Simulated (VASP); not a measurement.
# NaVCo2Cl6 (Fm-3m) in VASP: single point with PBE

Aim: the single point of NaVCo2Cl6 with PBE.

Everything below comes from runs of VASP 6.6.1. Logs are shortened: lines on timing, memory, paths and dates and some standing lists are left out, and cuts for length are marked.

**1. The cell of the first run**

It takes space group Fm-3m (No. 225, cubic). The conventional cell has a = 9.598 Å, b = 9.598 Å, c = 9.598 Å, α = 90.00°, β = 90.00°, γ = 90.00°. Within 4.5 Å of Co (site symmetry -43m) lie 12 Cl at 3.40 Å and 4 Na at 4.16 Å and 4 V at 4.16 Å. Na (site symmetry m-3m) has 6 Cl at 2.58 Å within 3.4 Å. Within 2.9 Å of V (site symmetry m-3m) lie 6 Cl at 2.22 Å. Within 2.9 Å of Cl (site symmetry 4mm) lie 1 V at 2.22 Å and 1 Na at 2.58 Å.

**2. Single point, PBE**

File INCAR:

```
SYSTEM = NaVCo2Cl6
PREC     = Accurate       ! precision mode
ENCUT    = 600            ! plane-wave cutoff, eV
EDIFF    = 1E-6           ! SCF threshold, eV
ISMEAR   = -1             ! smearing method
SIGMA    = 0.1            ! smearing width, eV
LREAL    = .False.        ! projectors in reciprocal space
LASPH    = .True.         ! aspherical terms in the spheres
NELM     = 120            ! most SCF steps
ALGO     = Normal         ! electronic algorithm
ISIF     = 2              ! what is computed and relaxed
LWAVE    = .False.        ! write WAVECAR
LCHARG   = .False.        ! write CHGCAR
GGA      = PE             ! functional
NBANDS   = 51             ! bands
GGA_COMPAT= .False.
```

File KPOINTS:

```
regular mesh
0
Gamma
  3 3 3
  0 0 0
```

File POSCAR:

```
NaVCo2Cl6
1.0
    0.0000000000      4.7989290000      4.7989290000
    4.7989290000      0.0000000000      4.7989290000
    4.7989290000      4.7989290000      0.0000000000
Co Na V Cl
2 1 1 6
Direct
    0.2500000000      0.2500000000      0.2500000000
    0.7500000000      0.7500000000      0.7500000000
    0.5000000000      0.5000000000      0.5000000000
    0.0000000000      0.0000000000      0.0000000000
    0.2313500000      0.7686500000      0.7686500000
    0.7686500000      0.2313500000      0.7686500000
    0.7686500000      0.2313500000      0.2313500000
    0.2313500000      0.7686500000      0.2313500000
    0.7686500000      0.7686500000      0.2313500000
    0.2313500000      0.2313500000      0.7686500000
```

Potentials or basis: VASP PAW PBE potentials, release 64 (Co, Na_pv, V_sv, Cl).

On the command line:

```bash
cat potpaw_PBE.64/Co/POTCAR potpaw_PBE.64/Na_pv/POTCAR potpaw_PBE.64/V_sv/POTCAR potpaw_PBE.64/Cl/POTCAR > POTCAR
mpirun -np 1 vasp_std > vasp.out
```

OUTCAR:

```text
SYSTEM = NaVCo2Cl6
   PREC = Accurate
   ENCUT = 600
   EDIFF = 1E-6
   ISMEAR = -1
   LREAL = .False.
   LASPH = .True.
   NELM = 120
   ISIF = 2
   GGA = PE

 ion  position               nearest neighbor table
   1  0.250  0.250  0.250-
   2  0.750  0.750  0.750-
   3  0.500  0.500  0.500-   5 2.58   6 2.58   7 2.58   8 2.58   9 2.58  10 2.58
   4  0.000  0.000  0.000-   5 2.22   6 2.22   7 2.22   8 2.22   9 2.22  10 2.22
   5  0.231  0.769  0.769-   4 2.22   3 2.58
   6  0.769  0.231  0.769-   4 2.22   3 2.58
   7  0.769  0.231  0.231-   4 2.22   3 2.58
   8  0.231  0.769  0.231-   4 2.22   3 2.58
   9  0.769  0.769  0.231-   4 2.22   3 2.58
  10  0.231  0.231  0.769-   4 2.22   3 2.58

  LATTYP: Found a face centered cubic cell.
 ALAT       =     9.5978580000

  Lattice vectors:

 A1 = (   0.0000000000,   4.7989290000,   4.7989290000)
 A2 = (   4.7989290000,   0.0000000000,   4.7989290000)
 A3 = (   4.7989290000,   4.7989290000,   0.0000000000)

Analysis of symmetry for initial positions (statically):
=====================================================================
 Subroutine PRICEL returns:
 Original cell was already a primitive cell.

 Routine SETGRP: Setting up the symmetry group for a
 face centered cubic supercell.

 Subroutine GETGRP returns: Found 48 space group operations
 (whereof 48 operations were pure point group operations)
 out of a pool of 48 trial point group operations.

The static configuration has the point symmetry O_h .

Analysis of symmetry for dynamics (positions and initial velocities):
=====================================================================
 Subroutine PRICEL returns:
 Original cell was already a primitive cell.

 Routine SETGRP: Setting up the symmetry group for a
 face centered cubic supercell.

 Subroutine GETGRP returns: Found 48 space group operations
 (whereof 48 operations were pure point group operations)
 out of a pool of 48 trial point group operations.

The dynamic configuration has the point symmetry O_h .

 Subroutine INISYM returns: Found 48 space group operations
 (whereof 48 operations are pure point group operations),
 and found     1 'primitive' translations

----------------------------------------------------------------------------------------

                                     Primitive cell

  volume of cell :     221.0360

  direct lattice vectors                    reciprocal lattice vectors
     0.000000000  4.798929000  4.798929000    -0.104189914  0.104189914  0.104189914
     4.798929000  0.000000000  4.798929000     0.104189914 -0.104189914  0.104189914
     4.798929000  4.798929000  0.000000000     0.104189914  0.104189914 -0.104189914

  length of vectors
     6.786710477  6.786710477  6.786710477     0.180462225  0.180462225  0.180462225

  position of ions in fractional coordinates (direct lattice)
     0.250000000  0.250000000  0.250000000
     0.750000000  0.750000000  0.750000000
     0.500000000  0.500000000  0.500000000
     0.000000000  0.000000000  0.000000000
     0.231350000  0.768650000  0.768650000
     0.768650000  0.231350000  0.768650000
     0.768650000  0.231350000  0.231350000
     0.231350000  0.768650000  0.231350000
     0.768650000  0.768650000  0.231350000
     0.231350000  0.231350000  0.768650000

  ion indices of the primitive-cell ions
   primitive index   ion index
                 1           1
                 2           2
                 3           3
                 4           4
                 5           5
                 6           6
                 7           7
                 8           8
                 9           9
                10          10

----------------------------------------------------------------------------------------

 KPOINTS: regular mesh

Automatic generation of k-mesh.
 Grid dimensions read from file:
 generate k-points for:    3    3    3

 Generating k-lattice:

  Cartesian coordinates                     Fractional coordinates (reciprocal lattice)
    -0.034729971  0.034729971  0.034729971     0.333333333  0.000000000  0.000000000
     0.034729971 -0.034729971  0.034729971     0.000000000  0.333333333  0.000000000
     0.034729971  0.034729971 -0.034729971     0.000000000  0.000000000  0.333333333

  Length of vectors
     0.060154075  0.060154075  0.060154075

  Shift w.r.t. Gamma in fractional coordinates (k-lattice)
     0.000000000  0.000000000  0.000000000

 Subroutine IBZKPT returns following result:
 ===========================================

 Found      4 irreducible k-points:

 Following reciprocal coordinates:
            Coordinates               Weight
  0.000000  0.000000  0.000000      1.000000
  0.333333  0.000000  0.000000      8.000000
  0.333333  0.333333  0.000000      6.000000
 -0.333333  0.333333  0.000000     12.000000
   k-points           NKPTS =      4   k-points in BZ     NKDIM =      4   number of bands    NBANDS=     51
   number of dos      NEDOS =    301   number of ions     NIONS =     10
   total plane-waves  NPLWV = 157464
   dimension x,y,z NGX =    54 NGY =   54 NGZ =   54
   dimension x,y,z NGXF=   108 NGYF=  108 NGZF=  108
   ions per type =               2   1   1   6
   NGX,Y,Z   is equivalent  to a cutoff of  13.23, 13.23, 13.23 a.u.
   NGXF,Y,Z  is equivalent  to a cutoff of  26.46, 26.46, 26.46 a.u.
 SYSTEM =  NaVCo2Cl6
   PREC   = accura    normal or accurate (medium, high low for compatibility)
   ISTART =      0    job   : 0-new  1-cont  2-samecut
   ICHARG =      2    charge: 1-file 2-atom 10-const
   ISPIN  =      1    spin polarized calculation?
   LNONCOLLINEAR =      F non collinear calculations
   LSORBIT =      F    spin-orbit coupling
   LASPH  =      T    aspherical Exc in radial PAW
   ENCUT  =  600.0 eV  44.10 Ry    6.64 a.u.  13.55 13.55 13.55*2*pi/ulx,y,z
   NELM   =    120;   NELMIN=  2; NELMDL= -5     # of ELM steps
   EDIFF  = 0.1E-05   stopping-criterion for ELM
   LREAL  =      F    real-space projection
   EDIFFG = 0.1E-04   stopping-criterion for IOM
   NSW    =      0    number of steps for IOM
   IBRION =     -1    ionic relax: 0-MD 1-quasi-New 2-CG
   NFREE  =      0    steps in history (QN), initial steepest desc. (CG)
   ISIF   =      2    stress and relaxation
   ISYM   =      2    0-nonsym 1-usesym 2-fastsym
   POTIM  = 0.5000    time-step for ionic-motion
   TEBEG  =    0.0;   TEEND  =   0.0 temperature during run
   PSTRESS=    0.0 pullay stress
   NELECT =      80.0000    total number of electrons
   NUPDOWN=      -1.0000    fix difference up-down
   EMIN   =  10.00;   EMAX   =-10.00  energy-range for DOS
   EFERMI =   0.00;   METHOD = LEGACY
   ISMEAR =    -1;   SIGMA  =   0.10  broadening in eV -4-tet -1-fermi 0-gaus
   EFERMI_NEDOS =   21; number of points for ismear=-14 and -15
   IALGO  =     38    algorithm
   IMIX   =      4    mixing-type and parameters
     AMIX     =   0.40;   BMIX     =  1.00
     AMIX_MAG =   1.60;   BMIX_MAG =  1.00
  volume/ion in A,a.u.               =      22.10       149.16
  Fermi-wavevector in a.u.,A,eV,Ry     =   1.166677  2.204699 18.519358  1.361134
  Thomas-Fermi vector in A             =   2.303187
   LORBIT       =      0    0 simple, 1 ext, 2 COOP (PROOUT), +10 PAW based schemes
   GGA     = PE    functional components
   LHFCALC =     F    Hartree Fock is set to
   AEXX    =    0.0000 exact exchange contribution
   IVDW    =     0    specifies the selected vdW correction
   LEPSILON=     F    determine dielectric tensor
   LRPA    =     F    only Hartree local field effects (RPA)
 non-spin polarized calculation
  energy-cutoff  :      600.00
  volume of cell :      221.04
 maximum number of plane-waves:      7399
 NGX is ok and might be reduce to    54

 number of electron      80.0000001 magnetization

 Free energy of the ion-electron system (eV)
  ---------------------------------------------------
  ext. energy  EPLUGINS =         0.00000000
  ---------------------------------------------------
  free energy    TOTEN  =       -35.43331994 eV

  energy without entropy =      -34.38811652  energy(sigma->0) =      -34.91071823

 E-fermi :   3.4593     XC(G=0):  -9.0066

 val. band max:        3.4056968134   @ k =   0.3333   0.3333   0.0000
 cond. band min:       3.5010785530   @ k =   0.0000   0.0000   0.0000
 fundamental gap:      0.0953817396
 Fermi energy:         3.4593385332

 k-point     1 :       0.0000    0.0000    0.0000
  band No.  band energies     occupation
      1     -61.7413      2.00000
      2     -35.6312      2.00000
      3     -35.6312      2.00000
      4     -35.6312      2.00000
      5     -20.1595      2.00000
      6     -20.1595      2.00000
[... 43 lines left out ...]
     50       9.7590      0.00000
     51       9.7593      0.00000

 k-point     2 :       0.3333    0.0000    0.0000
  band No.  band energies     occupation
      1     -61.7413      2.00000
      2     -35.6312      2.00000
      3     -35.6312      2.00000
      4     -35.6312      2.00000
      5     -20.1597      2.00000
      6     -20.1595      2.00000
[... 43 lines left out ...]
     50       8.4074      0.00000
     51       9.2767      0.00000

 k-point     3 :       0.3333    0.3333    0.0000
  band No.  band energies     occupation
      1     -61.7413      2.00000
      2     -35.6312      2.00000
      3     -35.6312      2.00000
      4     -35.6312      2.00000
      5     -20.1596      2.00000
      6     -20.1595      2.00000
[... 43 lines left out ...]
     50       8.7295      0.00000
     51       8.7976      0.00000

 k-point     4 :      -0.3333    0.3333    0.0000
  band No.  band energies     occupation
      1     -61.7413      2.00000
      2     -35.6312      2.00000
      3     -35.6312      2.00000
      4     -35.6312      2.00000
      5     -20.1596      2.00000
      6     -20.1596      2.00000
[... 43 lines left out ...]
     50       8.1475      0.00000
     51       8.3585      0.00000

------------------------ aborting loop because EDIFF is reached ----------------------------------------

  FORCE on cell =-STRESS in cart. coord.  units (eV):
  Direction    XX          YY          ZZ          XY          YZ          ZX
  --------------------------------------------------------------------------------------
  -------------------------------------------------------------------------------------
  Total        5.8374346      5.8374346      5.8374346      0.0000000      0.0000000     -0.0000000
  in kB       42.3125928     42.3125928     42.3125928      0.0000000      0.0000000     -0.0000000
  external PRESSURE =      42.3125928 kB  Pullay stress =       0.0000000 kB

 VOLUME and BASIS-vectors are now :
 -----------------------------------------------------------------------------
  energy-cutoff  :      600.00
  volume of cell :      221.04
      direct lattice vectors                 reciprocal lattice vectors
     0.000000000  4.798929000  4.798929000    -0.104189914  0.104189914  0.104189914
     4.798929000  0.000000000  4.798929000     0.104189914 -0.104189914  0.104189914
     4.798929000  4.798929000  0.000000000     0.104189914  0.104189914 -0.104189914

 POSITION                                       TOTAL-FORCE (eV/Angst)
 -----------------------------------------------------------------------------------
      2.39946      2.39946      2.39946        -0.000000     -0.000000     -0.000000
      7.19839      7.19839      7.19839        -0.000000     -0.000000     -0.000000
      4.79893      4.79893      4.79893        -0.000000     -0.000000     -0.000000
      0.00000      0.00000      0.00000        -0.000000     -0.000000     -0.000000
      7.37739      4.79893      4.79893        -1.109408     -0.000000     -0.000000
      4.79893      7.37739      4.79893        -0.000000     -1.109408     -0.000000
      2.22046      4.79893      4.79893         1.109408     -0.000000     -0.000000
      4.79893      2.22046      4.79893        -0.000000      1.109408     -0.000000
      4.79893      4.79893      7.37739        -0.000000     -0.000000     -1.109408
      4.79893      4.79893      2.22046        -0.000000     -0.000000      1.109408
 -----------------------------------------------------------------------------------
    total drift:                                0.000000      0.000000      0.000000

  FREE ENERGIE OF THE ION-ELECTRON SYSTEM (eV)
  ---------------------------------------------------
  free  energy   TOTEN  =       -35.4333199368 eV

  energy  without entropy=      -34.3881165160  energy(sigma->0) =      -34.91071823
```

Wall time 2 min (1 thread of Intel Xeon 8481C, shared host); peak memory 0.44 GiB.

What came out:

- Free energy: -35.4333 eV
- Pressure: 4.2 GPa
- Largest force: 1.109 eV/Å
- Band gap on the k mesh: zero (bands 40 and 41 overlap by 0.06 eV)

Forces on the atoms (eV/Å):
```
Co   0.000  0.000  0.000
Co   0.000  0.000  0.000
Na   0.000  0.000  0.000
V    0.000  0.000  0.000
Cl  -1.109  0.000  0.000
Cl   0.000 -1.109  0.000
Cl   1.109  0.000  0.000
Cl   0.000  1.109  0.000
Cl   0.000  0.000 -1.109
Cl   0.000  0.000  1.109
```

Caveat: the k points lie up to 0.38 Å⁻¹ apart; the run has no spin polarisation; semilocal functionals often make such compounds metallic where correlation or magnetic order opens a gap, which also shifts bond lengths; forces of over 1 eV/Å act on the atoms, so gaps and moduli don't describe the material at rest. Spin polarisation is off, so any magnetic state and its effect on volume and gap are missing.

The gap in the log of VASP goes by the Fermi energy; the results here count the filled bands.